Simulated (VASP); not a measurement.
Crystal: Si3N2.

```
Si N
1.0
     3.49392    0.00000    0.00000
    -1.74696    3.02582    0.00000
     0.00000    0.00000    5.43597
Si N
3 2
Direct
  0.00000 0.00000 0.00000
  0.33333 0.66667 0.64500
  0.66667 0.33333 0.35500
  0.33333 0.66667 0.24500
  0.66667 0.33333 0.75500
```

```yaml
Program: VASP 6.6.1
Task: relaxation of cell and atoms
Functional: PBE
Potentials_or_basis: VASP PAW PBE potentials, release 64 (Si, N_h)
Cutoff: 1330 eV
k_mesh: 6 × 6 × 4
Occupations: gaussian, width 0.1 eV
Spin: no spin polarisation
```

At the start: pressure 11.9 GPa; volume 11.49 Å³/atom.

How do energy, volume and symmetry change on relaxing?

Over 32 steps the energy falls by 1494.9 meV/atom and the volume is 11.85 Å³/atom (+3.1 %); space group P-3m1 (No. 164, to 0.1 Å) before and after.

The path:
| step | energy change (eV) | largest force (eV/Å) | pressure (GPa) | volume (Å³) |
| --- | --- | --- | --- | --- |
| 1 | 0.0000 | 0.9861 | 11.92 | 57.47 |
| 2 | -0.3157 | 0.9555 | -2.30 | 64.88 |
| 3 | -0.3158 | 0.9574 | -2.39 | 64.94 |
| 4 | -0.5104 | 1.5133 | -2.92 | 65.20 |
| 5 | -1.4483 | 2.7600 | -9.40 | 65.95 |
| 6 | -2.9130 | 1.7301 | -20.90 | 67.29 |
| 7 | -2.9382 | 1.8009 | -20.90 | 67.20 |
| 8 | -2.9970 | 2.0240 | -20.85 | 66.92 |
| 9 | -3.0333 | 2.5177 | -20.48 | 66.35 |
| 10 | -3.1099 | 2.5177 | -20.19 | 65.98 |
| 11 | -3.3355 | 2.5170 | -19.22 | 64.89 |
| 12 | -3.7661 | 2.5175 | -16.87 | 62.73 |
| 13 | -4.5220 | 2.5400 | -10.31 | 58.52 |
| 14 | -5.4136 | 2.1313 | 13.86 | 50.54 |
| 15 | -5.8906 | 1.2186 | 14.38 | 50.51 |
| 16 | -6.4846 | 1.2798 | 23.41 | 50.07 |
| 17 | -6.9901 | 0.8937 | 7.52 | 53.82 |
| 18 | -7.1288 | 0.6292 | -2.37 | 57.07 |
| 19 | -7.1303 | 0.6989 | -3.47 | 57.50 |
| 20 | -7.2037 | 0.6217 | -1.99 | 57.51 |
| 21 | -7.2553 | 0.6809 | 0.79 | 57.49 |
| 22 | -7.2561 | 0.6924 | 1.22 | 57.48 |
| 23 | -7.3007 | 0.5184 | -0.05 | 57.90 |
| 24 | -7.3788 | 0.7481 | -3.38 | 59.18 |
| 25 | -7.3894 | 0.8818 | -4.73 | 59.79 |
| 26 | -7.4213 | 0.6948 | -3.36 | 59.50 |
| 27 | -7.4678 | 0.1082 | 1.22 | 58.64 |
| 28 | -7.4681 | 0.0597 | 1.72 | 58.56 |
| 29 | -7.4723 | 0.0369 | 1.11 | 58.78 |
| 30 | -7.4740 | 0.0147 | 0.43 | 59.05 |
| 31 | -7.4744 | 0.0117 | 0.14 | 59.16 |
| 32 | -7.4745 | 0.0309 | -0.06 | 59.24 |

Final structure:
```xyz
5
Lattice="2.8664 0.0000 0.0000 -1.4332 2.4824 0.0000 0.0000 0.0000 8.3260" Properties=species:S:1:pos:R:3 pbc="T T T"
Si    0.0000    0.0000    0.0000
Si    0.0000    1.6549    6.1624
Si    1.4332    0.8275    2.1636
N     0.0000    1.6549    2.7585
N     1.4332    0.8275    5.5674
```

Caveat: a cell axis changed by over 15 % at a fixed basis, so the end point is rough.

Time and hardware: the PBE cell relaxation behind this (5 atoms in its input) took 35 min (wall time) on one MPI rank of Intel Xeon Platinum 8259CL (Skylake/Cascade Lake). Command: `mpirun -np 1 vasp_std > vasp.out`. The host was shared with other jobs.
